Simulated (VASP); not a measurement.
A run of VASP 6.6.1:

File INCAR:

```
SYSTEM = AcSb
ALGO = Normal
EDIFF = 1E-6
ENCUT = 500
GGA = PS
GGA_COMPAT = .False.
ISIF = 2
ISMEAR = 0
LASPH = .True.
LCHARG = .False.
LMAXMIX = 6
LREAL = .False.
LWAVE = .False.
NBANDS = 15
NELM = 200
PREC = Accurate
SIGMA = 0.05
```

KPOINTS

```
k-points
0
Gamma
  4 4 4
  0 0 0
```

POSCAR

```
AcSb
1.0
    0.0000000000      3.9126587578      3.9126587578
    3.9126587578      0.0000000000      3.9126587578
    3.9126587578      3.9126587578      0.0000000000
Ac Sb
1 1
Direct
    0.0000000000      0.0000000000      0.0000000000
    0.2500000000      0.2500000000      0.2500000000
```

Potentials or basis: VASP PAW PBE potentials, release 64 (Ac, Sb).

Run with:

```console
$ cat potpaw_PBE.64/Ac/POTCAR potpaw_PBE.64/Sb/POTCAR > POTCAR
$ mpirun -np 1 vasp_std > vasp.out
```

Hardware: 1 thread of Intel(R) Xeon(R) Platinum 8259CL CPU @ 2.50GHz (Skylake/Cascade Lake), with other jobs on the host.

Q: How long does it take, and how much memory?

A: It took 19 s on 1 thread of Intel(R) Xeon(R) Platinum 8259CL CPU @ 2.50GHz (Skylake/Cascade Lake) (shared host), peak memory 0.24 GiB. Counts: scf iterations 14, k points 8.
